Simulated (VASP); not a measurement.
# Hf in VASP: single point with PBEsol+D3(BJ)

Aim: the single point of Hf with PBEsol+D3(BJ).

Everything below comes from runs of VASP 6.6.1. Logs are shortened: lines on timing, memory, paths and dates and some standing lists are left out, and cuts for length are marked.

**1. The cell of the first run**

The cell holds a slab with vacuum, 3 atoms: a = 3.176 Å, b = 3.176 Å, c = 25.030 Å, α = 90.00°, β = 90.00°, γ = 120.00°.

**2. Single point, PBEsol+D3(BJ)**

File INCAR:

```
SYSTEM = Hf
  PREC = Accurate
  ENCUT = 400
  EDIFF = 1E-6
  ISMEAR = 1
  SIGMA = 0.1
  LREAL = .FALSE.
  LASPH = .TRUE.
  NELM = 120
  ALGO = Normal
  ISIF = 2
  LWAVE = .FALSE.
  LCHARG = .FALSE.
  LDIPOL = .TRUE.
  IDIPOL = 3
  DIPOL = 0.5 0.5 0.375
  GGA = PS
  IVDW = 12
  NBANDS = 22
  GGA_COMPAT = .FALSE.
  NELMDL = -8
```

File KPOINTS:

```
regular mesh
0
G
  12 12 1
  0 0 0
```

File POSCAR:

```
Hf
1.0
    3.1756134566      0.0000000000      0.0000000000
   -1.5878067283      2.7501619260      0.0000000000
    0.0000000000      0.0000000000     25.0302564767
Hf
3
Direct
    0.6666666667      0.3333333333      0.2796615371
    0.3333333333      0.6666666667      0.3719779686
    0.6666666667      0.3333333333      0.4731981464
```

Potentials or basis: VASP PAW PBE potentials, release 64 (Hf_pv).

Launch:

```
cat potpaw_PBE.64/Hf_pv/POTCAR > POTCAR
mpirun -np 1 vasp_std > vasp.out
```

OUTCAR:

```text
SYSTEM = Hf
   PREC = Accurate
   ENCUT = 400
   EDIFF = 1E-6
   ISMEAR = 1
   LREAL = .FALSE.
   LASPH = .TRUE.
   NELM = 120
   ISIF = 2
   GGA = PS
   IVDW = 12
   NELMDL = -8
 IVDW          = 12

 ion  position               nearest neighbor table
   1  0.667  0.333  0.280-   2 2.95   2 2.95   2 2.95
   2  0.333  0.667  0.372-   1 2.95   1 2.95   1 2.95   3 3.13   3 3.13   3 3.13
   3  0.667  0.333  0.473-   2 3.13   2 3.13   2 3.13

  LATTYP: Found a hexagonal cell.
 ALAT       =     3.1756134566
 C/A-ratio  =     7.8820224246

  Lattice vectors:

 A1 = (   3.1756134566,   0.0000000000,   0.0000000000)
 A2 = (  -1.5878067283,   2.7501619260,   0.0000000000)
 A3 = (   0.0000000000,   0.0000000000,  25.0302564767)

Analysis of symmetry for initial positions (statically):
=====================================================================
 Subroutine PRICEL returns:
 Original cell was already a primitive cell.

 Routine SETGRP: Setting up the symmetry group for a
 hexagonal supercell.

 Subroutine GETGRP returns: Found  6 space group operations
 (whereof  6 operations were pure point group operations)
 out of a pool of 24 trial point group operations.

The static configuration has the point symmetry C_3v.

Analysis of symmetry for dynamics (positions and initial velocities):
=====================================================================
 Subroutine PRICEL returns:
 Original cell was already a primitive cell.

 Routine SETGRP: Setting up the symmetry group for a
 hexagonal supercell.

 Subroutine GETGRP returns: Found  6 space group operations
 (whereof  6 operations were pure point group operations)
 out of a pool of 24 trial point group operations.

The dynamic configuration has the point symmetry C_3v.

 Subroutine INISYM returns: Found  6 space group operations
 (whereof  6 operations are pure point group operations),
 and found     1 'primitive' translations

----------------------------------------------------------------------------------------

                                     Primitive cell

  volume of cell :     218.6005

  direct lattice vectors                    reciprocal lattice vectors
     3.175613457  0.000000000  0.000000000     0.314899787  0.181807477  0.000000000
    -1.587806728  2.750161926  0.000000000     0.000000000  0.363614953  0.000000000
     0.000000000  0.000000000 25.030256477     0.000000000  0.000000000  0.039951648

  length of vectors
     3.175613457  3.175613457 25.030256477     0.363614953  0.363614953  0.039951648

  position of ions in fractional coordinates (direct lattice)
     0.666666667  0.333333333  0.279661537
     0.333333333  0.666666667  0.371977969
     0.666666667  0.333333333  0.473198146

  ion indices of the primitive-cell ions
   primitive index   ion index
                 1           1
                 2           2
                 3           3

----------------------------------------------------------------------------------------

 KPOINTS: regular mesh

Automatic generation of k-mesh.
 Grid dimensions read from file:
 generate k-points for:   12   12    1

 Generating k-lattice:

  Cartesian coordinates                     Fractional coordinates (reciprocal lattice)
     0.026241649  0.015150623  0.000000000     0.083333333 -0.000000000  0.000000000
     0.000000000  0.030301246  0.000000000     0.000000000  0.083333333  0.000000000
     0.000000000  0.000000000  0.039951648     0.000000000  0.000000000  1.000000000

  Length of vectors
     0.030301246  0.030301246  0.039951648

  Shift w.r.t. Gamma in fractional coordinates (k-lattice)
     0.000000000  0.000000000  0.000000000

 Subroutine IBZKPT returns following result:
 ===========================================

 Found     19 irreducible k-points:

 Following reciprocal coordinates:
            Coordinates               Weight
  0.000000  0.000000  0.000000      1.000000
  0.083333  0.000000  0.000000      6.000000
  0.166667  0.000000  0.000000      6.000000
  0.250000  0.000000  0.000000      6.000000
  0.333333  0.000000  0.000000      6.000000
  0.416667  0.000000  0.000000      6.000000
[... 11 lines left out ...]
  0.333333  0.250000  0.000000     12.000000
  0.333333  0.333333  0.000000      2.000000
   k-points           NKPTS =     19   k-points in BZ     NKDIM =     19   number of bands    NBANDS=     22
   number of dos      NEDOS =    301   number of ions     NIONS =      3
   total plane-waves  NPLWV =  96768
   dimension x,y,z NGX =    24 NGY =   24 NGZ =  168
   dimension x,y,z NGXF=    48 NGYF=   48 NGZF=  336
   ions per type =               3
   NGX,Y,Z   is equivalent  to a cutoff of  12.56, 12.56, 11.16 a.u.
   NGXF,Y,Z  is equivalent  to a cutoff of  25.13, 25.13, 22.32 a.u.
 SYSTEM =  Hf
   PREC   = accura    normal or accurate (medium, high low for compatibility)
   ISTART =      0    job   : 0-new  1-cont  2-samecut
   ICHARG =      2    charge: 1-file 2-atom 10-const
   ISPIN  =      1    spin polarized calculation?
   LNONCOLLINEAR =      F non collinear calculations
   LSORBIT =      F    spin-orbit coupling
   LASPH  =      T    aspherical Exc in radial PAW
   ENCUT  =  400.0 eV  29.40 Ry    5.42 a.u.   5.18  5.18 40.82*2*pi/ulx,y,z
   NELM   =    120;   NELMIN=  2; NELMDL= -8     # of ELM steps
   EDIFF  = 0.1E-05   stopping-criterion for ELM
   LREAL  =      F    real-space projection
[... 7 lines left out ...]
   TEBEG  =    0.0;   TEEND  =   0.0 temperature during run
   PSTRESS=    0.0 pullay stress
   NELECT =      30.0000    total number of electrons
   NUPDOWN=      -1.0000    fix difference up-down
   EMIN   =  10.00;   EMAX   =-10.00  energy-range for DOS
   EFERMI =   0.00;   METHOD = LEGACY
   ISMEAR =     1;   SIGMA  =   0.10  broadening in eV -4-tet -1-fermi 0-gaus
   EFERMI_NEDOS =   21; number of points for ismear=-14 and -15
   IALGO  =     38    algorithm
   IMIX   =      4    mixing-type and parameters
     AMIX     =   0.40;   BMIX     =  1.00
     AMIX_MAG =   1.60;   BMIX_MAG =  1.00
  volume/ion in A,a.u.               =      72.87       491.73
  Fermi-wavevector in a.u.,A,eV,Ry     =   0.844432  1.595746  9.701851  0.713066
  Thomas-Fermi vector in A             =   1.959460
   LORBIT       =      0    0 simple, 1 ext, 2 COOP (PROOUT), +10 PAW based schemes
   GGA     = PS    functional components
   LHFCALC =     F    Hartree Fock is set to
   AEXX    =    0.0000 exact exchange contribution
   IVDW    =    12    specifies the selected vdW correction
   LEPSILON=     F    determine dielectric tensor
   LRPA    =     F    only Hartree local field effects (RPA)
 non-spin polarized calculation
 Methfessel and Paxton  Order N= 1 SIGMA  =   0.10
  energy-cutoff  :      400.00
  volume of cell :      218.60
 maximum number of plane-waves:      4006
 NGX is ok and might be reduce to    24

 dipolmoment           0.000000      0.000000      0.000935 electrons x Angstroem

 number of electron      29.9999993 magnetization

 dipolmoment           0.000000      0.000000     -0.004845 electrons x Angstroem

 Free energy of the ion-electron system (eV)
  ---------------------------------------------------
  ext. energy  EPLUGINS =         0.00000000
  ---------------------------------------------------
  free energy    TOTEN  =       -29.33667594 eV

  energy without entropy =      -29.33655992  energy(sigma->0) =      -29.33663727

 E-fermi :  -1.4386     XC(G=0):  -4.2573

 val. band max:       -1.4572914900   @ k =   0.0833   0.0833   0.0000
 cond. band min:      -1.4255366889   @ k =   0.4167   0.0833   0.0000
 fundamental gap:      0.0317548011
 Fermi energy:        -1.4385592872

 k-point     1 :       0.0000    0.0000    0.0000
  band No.  band energies     occupation
      1     -32.4183      2.00000
      2     -32.2418      2.00000
      3     -31.8110      2.00000
      4     -31.8110      2.00000
      5     -31.7082      2.00000
      6     -31.7082      2.00000
[... 14 lines left out ...]
     21       0.3129     -0.00000
     22       0.3129     -0.00000

 k-point     2 :       0.0833    0.0000    0.0000
  band No.  band energies     occupation
      1     -32.4054      2.00000
      2     -32.2396      2.00000
      3     -31.8534      2.00000
      4     -31.8207      2.00000
      5     -31.7578      2.00000
      6     -31.7188      2.00000
[... 14 lines left out ...]
     21       0.4549     -0.00000
     22       0.4880     -0.00000

 k-point     3 :       0.1667    0.0000    0.0000
  band No.  band energies     occupation
      1     -32.3704      2.00000
      2     -32.2355      2.00000
      3     -31.9667      2.00000
      4     -31.8823      2.00000
      5     -31.8473      2.00000
      6     -31.7478      2.00000
[... 14 lines left out ...]
     21       0.4720     -0.00000
     22       0.9990      0.00000

 k-point     4 :       0.2500    0.0000    0.0000
  band No.  band energies     occupation
      1     -32.3259      2.00000
      2     -32.2379      2.00000
      3     -32.1126      2.00000
      4     -32.0381      2.00000
      5     -31.8834      2.00000
      6     -31.7869      2.00000
[... 14 lines left out ...]
     21       1.0549      0.00000
     22       1.3469      0.00000

 k-point     5 :       0.3333    0.0000    0.0000
  band No.  band energies     occupation
      1     -32.3146      2.00000
      2     -32.2720      2.00000
      3     -32.2178      2.00000
      4     -32.1666      2.00000
      5     -31.9193      2.00000
      6     -31.8255      2.00000
[... 14 lines left out ...]
     21       1.4188      0.00000
     22       1.6291      0.00000

 k-point     6 :       0.4167    0.0000    0.0000
  band No.  band energies     occupation
      1     -32.3915      2.00000
      2     -32.3302      2.00000
      3     -32.2586      2.00000
      4     -32.1821      2.00000
      5     -31.9454      2.00000
      6     -31.8535      2.00000
[... 14 lines left out ...]
     21       1.8872      0.00000
     22       2.1251      0.00000

 k-point     7 :       0.5000    0.0000    0.0000
  band No.  band energies     occupation
      1     -32.4267      2.00000
      2     -32.3634      2.00000
      3     -32.2695      2.00000
      4     -32.1744      2.00000
      5     -31.9549      2.00000
      6     -31.8637      2.00000
[... 199 lines left out ...]
      6     -31.9597      2.00000
[... 14 lines left out ...]
     21       1.9533      0.00000
     22       2.2415      0.00000

 k-point    16 :       0.4167    0.1667    0.0000
  band No.  band energies     occupation
      1     -32.3754      2.00000
      2     -32.3151      2.00000
      3     -32.2546      2.00000
      4     -32.1586      2.00000
      5     -32.0519      2.00000
      6     -31.9758      2.00000
[... 14 lines left out ...]
     21       2.2515      0.00000
     22       2.5937      0.00000

 k-point    17 :       0.2500    0.2500    0.0000
  band No.  band energies     occupation
      1     -32.3176      2.00000
      2     -32.2596      2.00000
      3     -32.2480      2.00000
      4     -32.1561      2.00000
      5     -32.0704      2.00000
      6     -32.0037      2.00000
[... 14 lines left out ...]
     21       1.8150      0.00000
     22       2.0540      0.00000

 k-point    18 :       0.3333    0.2500    0.0000
  band No.  band energies     occupation
      1     -32.3188      2.00000
      2     -32.2662      2.00000
      3     -32.2422      2.00000
      4     -32.1473      2.00000
      5     -32.1306      2.00000
      6     -32.0664      2.00000
[... 14 lines left out ...]
     21       2.2370      0.00000
     22       2.5296      0.00000

 k-point    19 :       0.3333    0.3333    0.0000
  band No.  band energies     occupation
      1     -32.2635      2.00000
      2     -32.2525      2.00000
      3     -32.2331      2.00000
      4     -32.1739      2.00000
      5     -32.1515      2.00000
      6     -32.1372      2.00000
[... 14 lines left out ...]
     21       2.3157      0.00000
     22       2.7730      0.00000

------------------------ aborting loop because EDIFF is reached ----------------------------------------

 vacuum level on the upper side and lower side of the slab       (xc-potential included)        -0.058         0.040

 Edisp (eV)   -0.94954

 E8    (eV) :    -0.7343

  FORCE on cell =-STRESS in cart. coord.  units (eV):
  Direction    XX          YY          ZZ          XY          YZ          ZX
  --------------------------------------------------------------------------------------
  -------------------------------------------------------------------------------------
  Total      -3.98300    -3.98300    -0.83469    -0.00000    -0.00000     0.00000
  in kB     -29.19238   -29.19238    -6.11768    -0.00000    -0.00000     0.00000
  external pressure =      -21.50 kB  Pullay stress =        0.00 kB

 VOLUME and BASIS-vectors are now :
 -----------------------------------------------------------------------------
  energy-cutoff  :      400.00
  volume of cell :      218.60
      direct lattice vectors                 reciprocal lattice vectors
     3.175613457  0.000000000  0.000000000     0.314899787  0.181807477  0.000000000
    -1.587806728  2.750161926  0.000000000     0.000000000  0.363614953  0.000000000
     0.000000000  0.000000000 25.030256477     0.000000000  0.000000000  0.039951648

 POSITION                                       TOTAL-FORCE (eV/Angst)
 -----------------------------------------------------------------------------------
      1.58781      0.91672      7.00000         0.000000      0.000000     -0.263712
     -0.00000      1.83344      9.31070         0.000000     -0.000000      0.818992
      1.58781      0.91672     11.84427        -0.000000      0.000000     -0.555280
 -----------------------------------------------------------------------------------
    total drift:                               -0.000000      0.000000     -0.001203

  FREE ENERGIE OF THE ION-ELECTRON SYSTEM (eV)
  ---------------------------------------------------
  free  energy   TOTEN  =       -30.2862153287 eV

  energy  without entropy=      -30.2860993144  energy(sigma->0) =      -30.28617666

 vacuum level on the upper side and lower side of the slab         2.800         2.902
```

Wall time 2.9 min (1 thread of Intel Xeon 8481C, shared host); peak memory 0.32 GiB.

What came out:

```yaml
Free_energy: -30.2862 eV
Largest_force: 0.819 eV/Å
Band_gap_on_the_k_mesh: zero (bands 15 and 16 overlap by 1.15 eV)
Dispersion_energy_per_atom: -0.317 eV
```

Forces on the atoms (eV/Å):
```
Hf   0.000  0.000 -0.264
Hf   0.000  0.000  0.819
Hf   0.000  0.000 -0.555
```

Caveat: the PAW data sets were made with another functional, which shifts forces and pressure a little; spin-orbit coupling is left out, which moves the levels of the heavy elements.

The gap in the log of VASP goes by the Fermi energy; the results here count the filled bands.